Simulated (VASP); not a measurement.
# Al16N16O (a cell with a defect) in VASP: a series of runs

The runs below take Al16N16O (a cell with a defect) through single point, with PBE.

Everything below comes from runs of VASP 6.6.1. Logs are shortened: lines on timing, memory, paths and dates and some standing lists are left out, and cuts for length are marked.

## 1. The cell of the first run

The cell holds a defect, 33 atoms: a = 6.260 Å, b = 6.260 Å, c = 10.036 Å, α = 90.00°, β = 90.00°, γ = 120.00°.

## 2. Single point, PBE

Contents of INCAR:

```
SYSTEM = Al16N16O
  ALGO = Normal
  EDIFF = 1E-6
  ENCUT = 520
  GGA = PE
  GGA_COMPAT = .False.
  ISIF = 2
  ISMEAR = -1
  LASPH = .True.
  LCHARG = .False.
  LREAL = Auto
  LWAVE = .False.
  NBANDS = 89
  NELECT = 136.0
  NELM = 120
  PREC = Accurate
  SIGMA = 0.01
```

Contents of KPOINTS:

```
k-points
0
Gamma
  1 1 1
  0 0 0
```

Contents of POSCAR:

```
Al16N16O
1.0
    6.2604124029      0.0000000578      0.0000000000
   -3.1302062515      5.4216761502      0.0000000000
    0.0000000000      0.0000000000     10.0361163407
Al N O
16 16 1
Direct
    0.3115944692      0.1552918718      0.2560295333
    0.1637262078      0.3237244966      0.4966937392
    0.3345772570      0.1658671835      0.7507344566
    0.1697135855      0.3380238007      0.9967532981
    0.3346393143      0.6665608439      0.2443553445
    0.1658272472      0.8355779538      0.4980776757
    0.3356033112      0.6659806200      0.7445885630
    0.1698699002      0.8316567402      0.9972340498
    0.8456868548      0.1554639152      0.2550329876
    0.6681176249      0.3330615711      0.5145470414
    0.8351491090      0.1659115367      0.7506450413
    0.6676999613      0.3336670351      1.0085668743
    0.8457520396      0.6893780033      0.2560253028
    0.6781282061      0.8378810774      0.4964477859
    0.8355956997      0.6667433552      0.7506178356
    0.6634256398      0.8315315209      0.9966935905
    0.3533171296      0.1760792013      0.4571206886
    0.1796932085      0.3522234907      0.1778282341
    0.3336748805      0.1683398519      0.9390345269
    0.1687398491      0.3305041510      0.6903083169
    0.3346280558      0.6668962645      0.4394187360
    0.1772170026      0.8234776192      0.1793940121
    0.3332511830      0.6681914309      0.9297675336
    0.1697361276      0.8318566789      0.6911174002
    0.8247279052      0.1772161816      0.4552097451
    0.6693578889      0.3319134240      0.1965901778
    0.8327162284      0.1683260624      0.9385036669
    0.6693755373      0.3317621622      0.7018511448
    0.8251310988      0.6477722152      0.4571034574
    0.6488661722      0.8217124147      0.1777445100
    0.8332651320      0.6676396517      0.9388952786
    0.6708419295      0.8322467384      0.6901268353
    0.0000566921      0.0007918811      0.3215522448
```

Potentials or basis: VASP PAW PBE potentials, release 64 (Al, N, O).

Launch:

```console
$ cat potpaw_PBE.64/Al/POTCAR potpaw_PBE.64/N/POTCAR potpaw_PBE.64/O/POTCAR > POTCAR
$ mpirun -np 1 vasp_gam > vasp.out
```

OUTCAR:

```text
SYSTEM = Al16N16O
   EDIFF = 1E-6
   ENCUT = 520
   GGA = PE
   ISIF = 2
   ISMEAR = -1
   LASPH = .True.
   LREAL = Auto
   NELECT = 136.0
   NELM = 120
   PREC = Accurate

 ion  position               nearest neighbor table
   1  0.312  0.155  0.256-  33 1.81  18 1.96  22 1.97  26 2.03  17 2.03  13 2.92   9 2.92   2 2.96
                             6 2.99   5 3.13   5 3.14   8 3.14   4 3.14  12 3.15  10 3.24   9 3.34
   2  0.164  0.324  0.497-  17 1.88  25 1.89  20 1.94  21 1.95  33 2.48   1 2.96   9 2.98  14 3.04
                             6 3.06   7 3.10  11 3.11   3 3.11  10 3.13  10 3.14   5 3.14   6 3.20
   3  0.335  0.166  0.751-  28 1.88  19 1.89  20 1.89  24 1.91  10 2.98   8 3.07   4 3.07   6 3.10
                             2 3.11  15 3.12  11 3.13   7 3.13   7 3.13  11 3.13  15 3.14  12 3.16
   4  0.170  0.338  0.997-  18 1.82  19 1.90  23 1.91  27 1.92   5 3.06  11 3.06   3 3.07   8 3.09
                            16 3.09   7 3.09  12 3.13  12 3.13   9 3.13   1 3.14  16 3.17   8 3.17
   5  0.335  0.667  0.244-  22 1.82  30 1.83  18 1.83  21 1.96   4 3.06   8 3.06  16 3.06  13 3.13
                             1 3.13   9 3.13   9 3.13   1 3.14  13 3.14   6 3.14   2 3.14  14 3.14
   6  0.166  0.836  0.498-  17 1.89  29 1.90  21 1.92  24 1.94  33 2.52   1 2.99  13 2.99  14 3.06
                             2 3.06   7 3.08  15 3.10   3 3.10  10 3.13  10 3.14   5 3.14   2 3.20
   7  0.336  0.666  0.745-  23 1.86  24 1.88  32 1.90  20 1.90   6 3.08  16 3.09   4 3.09   2 3.10
                            14 3.11   8 3.11   3 3.13  15 3.13  11 3.13  11 3.13  15 3.13   3 3.13
   8  0.170  0.832  0.997-  22 1.83  23 1.90  31 1.92  19 1.92   5 3.06   3 3.07  15 3.07   4 3.09
                            16 3.09   7 3.11  12 3.13  12 3.13   1 3.14  13 3.14  16 3.17   4 3.17
   9  0.846  0.155  0.255-  33 1.80  30 1.98  18 1.98  26 2.00  25 2.02   1 2.92  13 2.92  14 2.97
[... 16 lines left out ...]
  18  0.180  0.352  0.178-   4 1.82   5 1.83   1 1.96   9 1.98
  19  0.334  0.168  0.939-   3 1.89   4 1.90   8 1.92  12 1.94
  20  0.169  0.331  0.690-   3 1.89   7 1.90  11 1.91   2 1.94
  21  0.335  0.667  0.439-   6 1.92   2 1.95  14 1.95   5 1.96
  22  0.177  0.823  0.179-   5 1.82   8 1.83  13 1.96   1 1.97
[... 8 lines left out ...]
  31  0.833  0.668  0.939-  15 1.89  16 1.90   8 1.92  12 1.94
  32  0.671  0.832  0.690-  15 1.89   7 1.90  11 1.91  14 1.94
  33  0.000  0.001  0.322-   9 1.80  13 1.81   1 1.81  14 2.48   2 2.48   6 2.52

  LATTYP: Found a hexagonal cell.
 ALAT       =     6.2604124029
 C/A-ratio  =     1.6031078617

  Lattice vectors:

 A1 = (   6.2604124029,   0.0000000578,   0.0000000000)
 A2 = (  -3.1302062515,   5.4216761502,   0.0000000000)
 A3 = (   0.0000000000,   0.0000000000,  10.0361163407)

Analysis of symmetry for initial positions (statically):
=====================================================================
 Subroutine PRICEL returns:
 Original cell was already a primitive cell.

 Routine SETGRP: Setting up the symmetry group for a
 hexagonal supercell.

 Subroutine GETGRP returns: Found  1 space group operations
 (whereof  1 operations were pure point group operations)
 out of a pool of 24 trial point group operations.

The static configuration has the point symmetry C_1 .

Analysis of symmetry for dynamics (positions and initial velocities):
=====================================================================
 Subroutine PRICEL returns:
 Original cell was already a primitive cell.

 Routine SETGRP: Setting up the symmetry group for a
 hexagonal supercell.

 Subroutine GETGRP returns: Found  1 space group operations
 (whereof  1 operations were pure point group operations)
 out of a pool of 24 trial point group operations.

The dynamic configuration has the point symmetry C_1 .

 Subroutine INISYM returns: Found  1 space group operations
 (whereof  1 operations are pure point group operations),
 and found     1 'primitive' translations

----------------------------------------------------------------------------------------

                                     Primitive cell

  volume of cell :     340.6451

  direct lattice vectors                    reciprocal lattice vectors
     6.260412403  0.000000058  0.000000000     0.159733885  0.092222403  0.000000000
    -3.130206252  5.421676150  0.000000000    -0.000000002  0.184444804  0.000000000
     0.000000000  0.000000000 10.036116341     0.000000000  0.000000000  0.099640136

  length of vectors
     6.260412403  6.260412403 10.036116341     0.184444804  0.184444804  0.099640136

  position of ions in fractional coordinates (direct lattice)
     0.311594469  0.155291872  0.256029533
     0.163726208  0.323724497  0.496693739
     0.334577257  0.165867183  0.750734457
     0.169713585  0.338023801  0.996753298
     0.334639314  0.666560844  0.244355345
     0.165827247  0.835577954  0.498077676
[... 25 lines left out ...]
     0.670841929  0.832246738  0.690126835
     0.000056692  0.000791881  0.321552245

  ion indices of the primitive-cell ions
   primitive index   ion index
                 1           1
                 2           2
                 3           3
                 4           4
                 5           5
                 6           6
[... 25 lines left out ...]
                32          32
                33          33

----------------------------------------------------------------------------------------

 KPOINTS: k-points

Automatic generation of k-mesh.
 Grid dimensions read from file:
 generate k-points for:    1    1    1

 Generating k-lattice:

  Cartesian coordinates                     Fractional coordinates (reciprocal lattice)
     0.159733885  0.092222403  0.000000000     1.000000000  0.000000000  0.000000000
    -0.000000002  0.184444804  0.000000000     0.000000000  1.000000000  0.000000000
     0.000000000  0.000000000  0.099640136     0.000000000  0.000000000  1.000000000

  Length of vectors
     0.184444804  0.184444804  0.099640136

  Shift w.r.t. Gamma in fractional coordinates (k-lattice)
     0.000000000  0.000000000  0.000000000

 Subroutine IBZKPT returns following result:
 ===========================================

 Found      1 irreducible k-points:

 Following reciprocal coordinates:
            Coordinates               Weight
  0.000000  0.000000  0.000000      1.000000
   k-points           NKPTS =      1   k-points in BZ     NKDIM =      1   number of bands    NBANDS=     89
   number of dos      NEDOS =    301   number of ions     NIONS =     33
   total plane-waves  NPLWV = 184320
   dimension x,y,z NGX =    48 NGY =   48 NGZ =   80
   dimension x,y,z NGXF=    96 NGYF=   96 NGZF=  160
   ions per type =              16  16   1
   NGX,Y,Z   is equivalent  to a cutoff of  12.75, 12.75, 13.25 a.u.
   NGXF,Y,Z  is equivalent  to a cutoff of  25.49, 25.49, 26.50 a.u.
 SYSTEM =  Al16N16O
   PREC   = accura    normal or accurate (medium, high low for compatibility)
   ISTART =      0    job   : 0-new  1-cont  2-samecut
   ICHARG =      2    charge: 1-file 2-atom 10-const
   ISPIN  =      1    spin polarized calculation?
   LNONCOLLINEAR =      F non collinear calculations
   LSORBIT =      F    spin-orbit coupling
   LASPH  =      T    aspherical Exc in radial PAW
   ENCUT  =  520.0 eV  38.22 Ry    6.18 a.u.  11.64 11.64 18.66*2*pi/ulx,y,z
   NELM   =    120;   NELMIN=  2; NELMDL= -5     # of ELM steps
   EDIFF  = 0.1E-05   stopping-criterion for ELM
   LREAL  =      T    real-space projection
   EDIFFG = 0.1E-04   stopping-criterion for IOM
   NSW    =      0    number of steps for IOM
   IBRION =     -1    ionic relax: 0-MD 1-quasi-New 2-CG
   NFREE  =      0    steps in history (QN), initial steepest desc. (CG)
   ISIF   =      2    stress and relaxation
   ISYM   =      2    0-nonsym 1-usesym 2-fastsym
   POTIM  = 0.5000    time-step for ionic-motion
   TEBEG  =    0.0;   TEEND  =   0.0 temperature during run
   PSTRESS=    0.0 pullay stress
   NELECT =     136.0000    total number of electrons
   NUPDOWN=      -1.0000    fix difference up-down
   EMIN   =  10.00;   EMAX   =-10.00  energy-range for DOS
   EFERMI =   0.00;   METHOD = LEGACY
   ISMEAR =    -1;   SIGMA  =   0.01  broadening in eV -4-tet -1-fermi 0-gaus
   EFERMI_NEDOS =   21; number of points for ismear=-14 and -15
   IALGO  =     38    algorithm
   IMIX   =      4    mixing-type and parameters
     AMIX     =   0.40;   BMIX     =  1.00
     AMIX_MAG =   1.60;   BMIX_MAG =  1.00
  volume/ion in A,a.u.               =      10.32        69.66
  Fermi-wavevector in a.u.,A,eV,Ry     =   1.205463  2.277994 19.771170  1.453140
  Thomas-Fermi vector in A             =   2.341158
   LORBIT       =      0    0 simple, 1 ext, 2 COOP (PROOUT), +10 PAW based schemes
   GGA     = PE    functional components
   LHFCALC =     F    Hartree Fock is set to
   AEXX    =    0.0000 exact exchange contribution
   IVDW    =     0    specifies the selected vdW correction
   LEPSILON=     F    determine dielectric tensor
   LRPA    =     F    only Hartree local field effects (RPA)
 non-spin polarized calculation
  energy-cutoff  :      520.00
  volume of cell :      340.65
 maximum number of plane-waves:      4582
 NGX is ok and might be reduce to    48

 number of electron     135.9999986 magnetization

 Free energy of the ion-electron system (eV)
  ---------------------------------------------------
  ext. energy  EPLUGINS =         0.00000000
  ---------------------------------------------------
  free energy    TOTEN  =      -216.04267328 eV

  energy without entropy =     -216.04267328  energy(sigma->0) =     -216.04267328

 E-fermi :   7.2634     XC(G=0): -10.9716

 val. band max:        7.0056676062   @ k =   0.0000   0.0000   0.0000
 cond. band min:      10.2752294910   @ k =   0.0000   0.0000   0.0000
 fundamental gap:      3.2695618848
 Fermi energy:         7.2634402550

 k-point     1 :       0.0000    0.0000    0.0000
  band No.  band energies     occupation
      1     -11.2670      2.00000
      2      -8.8876      2.00000
      3      -8.0482      2.00000
      4      -7.3460      2.00000
      5      -7.0824      2.00000
      6      -7.0621      2.00000
[... 72 lines left out ...]
     79      12.1550      0.00000
     80      12.1698      0.00000
 [bands above 80 left out]

------------------------ aborting loop because EDIFF is reached ----------------------------------------

  FORCE on cell =-STRESS in cart. coord.  units (eV):
  Direction    XX          YY          ZZ          XY          YZ          ZX
  --------------------------------------------------------------------------------------
  -------------------------------------------------------------------------------------
  Total       42.7778739     41.1147028     21.8816354     -1.4856186      0.0161164     -0.0120847
  in kB      201.1998130    193.3773180    102.9172455     -6.9874018      0.0758012     -0.0568389
  external PRESSURE =     165.8314588 kB  Pullay stress =       0.0000000 kB

 VOLUME and BASIS-vectors are now :
 -----------------------------------------------------------------------------
  energy-cutoff  :      520.00
  volume of cell :      340.65
      direct lattice vectors                 reciprocal lattice vectors
     6.260412403  0.000000058  0.000000000     0.159733885  0.092222403  0.000000000
    -3.130206252  5.421676150  0.000000000    -0.000000002  0.184444804  0.000000000
     0.000000000  0.000000000 10.036116341     0.000000000  0.000000000  0.099640136

 POSITION                                       TOTAL-FORCE (eV/Angst)
 -----------------------------------------------------------------------------------
      1.46461      0.84194      2.56954         0.374992      0.126494     -0.362108
      0.01167      1.75513      4.98488        -0.110209      0.130207     -0.272521
      1.57539      0.89928      7.53446         0.203418     -0.006711     -0.453029
      0.00439      1.83266     10.00353        -0.075798      0.181750     -0.520539
      0.00851      3.61388      2.45238         0.073832     -0.045897     -0.418282
     -1.57738      4.53023      4.99877        -0.142167      0.071391     -0.329684
[... 25 lines left out ...]
      1.59464      4.51217      6.92619        -0.178739      0.127727      0.286737
     -0.00212      0.00429      3.22714         0.079491     -0.050206      0.361630
 -----------------------------------------------------------------------------------
    total drift:                                0.006895     -0.005732     -0.011999

  FREE ENERGIE OF THE ION-ELECTRON SYSTEM (eV)
  ---------------------------------------------------
  free  energy   TOTEN  =      -216.0426732827 eV

  energy  without entropy=     -216.0426732827  energy(sigma->0) =     -216.04267328
```

Wall time 87 s (1 thread of Intel Xeon (Emerald Rapids), shared host); peak memory 0.41 GiB.

What came out:

```yaml
Free_energy: -216.0427 eV
Largest_force: 0.771 eV/Å
```

Forces in eV/Å, atoms in the order of the input:
```
Al   0.375  0.126 -0.362
Al  -0.110  0.130 -0.273
Al   0.203 -0.007 -0.453
Al  -0.076  0.182 -0.521
Al   0.074 -0.046 -0.418
Al  -0.142  0.071 -0.330
Al   0.111 -0.077 -0.319
Al  -0.012 -0.001 -0.441
Al  -0.297  0.181 -0.368
Al  -0.059  0.039 -0.327
Al   0.035 -0.019 -0.480
Al  -0.098  0.056 -0.616
Al   0.073 -0.388 -0.366
Al  -0.180  0.035 -0.265
Al   0.112 -0.181 -0.449
Al  -0.201 -0.029 -0.516
N   -0.072 -0.249  0.370
N   -0.143  0.026  0.436
N    0.091 -0.163  0.501
N   -0.174  0.101  0.283
N    0.182 -0.095 -0.123
N   -0.035  0.037  0.228
N    0.169 -0.098  0.005
N   -0.217  0.120  0.210
N    0.244 -0.161  0.557
N   -0.122  0.064  0.718
N    0.272 -0.145  0.605
N   -0.190  0.114  0.738
N    0.194  0.192  0.376
N   -0.083  0.100  0.439
N    0.172  0.005  0.510
N   -0.179  0.128  0.287
O    0.079 -0.050  0.362
```

Levels at points of the mesh, in eV from the Fermi level:
```
           k point  band 64  band 65  band 66  band 67  band 68  band 69  band 70  band 71  band 72  band 73
(0.00, 0.00, 0.00)    -0.76    -0.75    -0.43    -0.28    -0.26     3.01     4.01     4.07     4.12     4.12
```

Caveat: the k points lie up to 1.16 Å⁻¹ apart, too coarse for converged energies, forces and pressures; the cell carries a net charge on a neutralising background, which shifts energy and pressure; the cell is charged against a uniform background, so pressure and absolute levels hang on convention.

## 3. Single point, PBE

Contents of INCAR:

```
  ALGO = Normal
  EDIFF = 1E-6
  ENCUT = 520
  GGA = PE
  GGA_COMPAT = F
  ISIF = 2
  ISMEAR = 0
  LASPH = T
  LCHARG = T
  LELF = T
  LREAL = Auto
  LVHAR = T
  LWAVE = F
  NBANDS = 89
  NELECT = 136.0
  NELM = 120
  PREC = Accurate
  SIGMA = 0.01
```

Contents of KPOINTS:

```
Automatic mesh
0
Gamma
  1 1 1
  0.25 0.25 0.25
```

Edit POSCAR of step 2 so:

```diff
@@ -2,5 +2,5 @@
 1.0
-    6.2604124029      0.0000000578      0.0000000000
-   -3.1302062515      5.4216761502      0.0000000000
-    0.0000000000      0.0000000000     10.0361163407
+    6.2604124020      0.0000000589      0.0000000000
+   -3.1302062520      5.4216761488      0.0000000000
+    0.0000000000      0.0000000000     10.0361163400
 Al N O
```

Potentials or basis: VASP PAW PBE potentials, release 64 (Al, N, O).

Launch:

```console
$ cat potpaw_PBE.64/Al/POTCAR potpaw_PBE.64/N/POTCAR potpaw_PBE.64/O/POTCAR > POTCAR
$ mpirun -np 1 vasp_std > vasp.out
```

It took 13 min on 1 thread of Intel Xeon (Emerald Rapids), shared host; peak memory 0.49 GiB.

Results (log left out):

* Free energy: -228.1221 eV
* Largest force: 0.236 eV/Å

Forces in eV/Å, atoms in the order of the input:
```
Al   0.066 -0.039  0.013
Al  -0.114  0.084  0.010
Al   0.113 -0.055  0.010
Al  -0.091  0.064 -0.039
Al   0.068 -0.042  0.009
Al  -0.167  0.085 -0.035
Al   0.131 -0.087  0.002
Al  -0.109  0.056  0.058
Al   0.027 -0.006 -0.014
Al  -0.058  0.036  0.010
Al   0.129 -0.075 -0.022
Al  -0.102  0.059 -0.007
Al   0.058 -0.036  0.009
Al  -0.141  0.065  0.014
Al   0.111 -0.079  0.014
Al  -0.103  0.039 -0.034
N    0.116 -0.120 -0.084
N   -0.131  0.012  0.092
N    0.174 -0.108 -0.041
N   -0.165  0.122  0.025
N    0.175 -0.094 -0.004
N   -0.020  0.029 -0.172
N    0.157 -0.092  0.000
N   -0.201  0.108 -0.061
N    0.045 -0.047  0.153
N   -0.147  0.076 -0.007
N    0.176 -0.087  0.071
N   -0.176  0.107 -0.012
N    0.179 -0.033 -0.077
N   -0.062  0.095  0.099
N    0.162 -0.093 -0.027
N   -0.197  0.112  0.034
O    0.096 -0.057  0.013
```

Levels at points of the mesh, in eV from the Fermi level:
| k point | band 64 | band 65 | band 66 | band 67 | band 68 | band 69 | band 70 | band 71 | band 72 | band 73 |
| --- | --- | --- | --- | --- | --- | --- | --- | --- | --- | --- |
| (0.25, 0.25, 0.25) | -1.76 | -1.60 | -0.86 | -0.66 | -0.05 | 4.00 | 4.46 | 4.64 | 4.68 | 4.80 |

Caveat: the k points lie up to 0.58 Å⁻¹ apart; the cell carries a net charge on a neutralising background, which shifts energy and pressure; the cell is charged against a uniform background, so pressure and absolute levels hang on convention.
